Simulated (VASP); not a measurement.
Al, 2 atoms in the cell. Symmetry: Fd-3m, No. 227, cubic system. The conventional cell has a = 6.046 Å, b = 6.046 Å, c = 6.046 Å, α = 90.00°, β = 90.00°, γ = 90.00°. Al (site symmetry -43m) has 4 Al at 2.62 Å within 3.5 Å. This isn't the form of Al at room conditions, which is fcc.

| Property | Result |
| --- | --- |
| Program | VASP 6.6.1 |
| Task | electric field gradients |
| Functional | r2SCAN |
| Potentials or basis | VASP PAW PBE potentials, release 64 (Al) |
| Cutoff | 440 eV |
| k mesh | 9 × 9 × 9 |
| Occupations | fermi-dirac, width 0.08 eV |
| Spin | no spin polarisation |
| Dipole correction | no |
| Further INCAR settings | ALGO = Normal; EDIFF = 1e-08; NBANDS = 10 |

Potentials or basis: VASP PAW PBE potentials, release 64 (Al).

Command:

```sh
$ cat potpaw_PBE.64/Al/POTCAR > POTCAR
$ cp INCAR.step1 INCAR
$ mpirun -np 1 vasp_std > vasp.out
$ cp INCAR.step2 INCAR
$ mpirun -np 1 vasp_std > vasp.out
```

Hardware: 1 thread of Intel Xeon 8481C, on a shared host.

Question: How long does it take, and how much memory?

Answer: It took 69 s on 1 thread of Intel Xeon 8481C (shared host), peak memory 0.16 GiB. Counts: k points 35.
